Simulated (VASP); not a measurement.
Here is a VASP 6.6.1 calculation.

The input INCAR:

```
PREC = Accurate
ENCUT = 500
EDIFF = 1E-6
ISMEAR = 0
SIGMA = 0.1
LREAL = F
LASPH = T
NELM = 120
ALGO = Normal
ISIF = 2
LWAVE = F
LCHARG = F
GGA = CA
NBANDS = 11
GGA_COMPAT = F
```

The input KPOINTS:

```
regular mesh
0
Gamma
  6 6 6
```

POSCAR

```
Si
1.0
    0.0000000000      2.7218511900      2.7218511900
    2.7218511900      0.0000000000      2.7218511900
    2.7218511900      2.7218511900      0.0000000000
Si
2
Direct
    0.0000000000      0.0000000000      0.0000000000
    0.2500000000      0.2500000000      0.2500000000
```

Potentials or basis: VASP PAW LDA potentials, release 64 (Si).

The run is started by

```bash
$ cat potpaw_LDA.64/Si/POTCAR > POTCAR
$ mpirun -np 1 vasp_std > vasp.out
```

Task: Estimate the pressure.

Result: -2.0 GPa.

Task: Estimate the band gap on the k mesh.

Result: 0.61 eV (least direct gap 2.52 eV).

A k mesh can miss the band edges.

Run time: the LDA single point behind this (2 atoms in its input) needed 8.9 s of wall time on one MPI rank of Intel Xeon 8259CL. The host was shared with other jobs, which can slow a run.
